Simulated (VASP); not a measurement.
# PrB: single point with PBE

PrB:

```xyz
2
Lattice="0.0000 2.4954 2.4954 2.4954 0.0000 2.4954 2.4954 2.4954 0.0000" Properties=species:S:1:pos:R:3 pbc="T T T"
Pr    0.0000    0.0000    0.0000
B     1.2477    1.2477    1.2477
```

The cell was generated, and may not be a known phase.

```yaml
Program: VASP 6.6.1
Task: single point
Functional: PBE
Potentials_or_basis: VASP PAW PBE potentials, release 64 (Pr, B)
Cutoff: 600 eV
k_mesh: 6 × 6 × 6
Occupations: gaussian, width 0.1 eV
Spin: no spin polarisation
```

```
Pressure               : 37.2 GPa
Band gap on the k mesh : zero (bands 8 and 9 overlap by 0.25 eV)
```

Levels at points of the mesh, in eV from the Fermi level:
```tsv
k point	band 6	band 7	band 8	band 9	band 10	band 11
(0.00, 0.00, 0.00)	-2.09	-2.09	-2.09	-0.19	0.58	0.58
(0.50, 0.00, 0.00)	-1.30	-1.30	-0.02	0.43	0.43	0.43
(0.50, 0.50, 0.00)	-3.59	0.05	0.05	0.30	0.49	0.49
```

Run time: 31 s on 1 thread of Intel Xeon 8481C, on a shared host, peak memory 0.17 GiB.

Caveat: the k points lie up to 0.36 Å⁻¹ apart; spin-orbit coupling is left out, which moves the levels of the heavy elements; semilocal functionals describe open f shells poorly, which spoils levels, moments and volumes. Spin polarisation is off, so any magnetic state and its effect on volume and gap are missing.
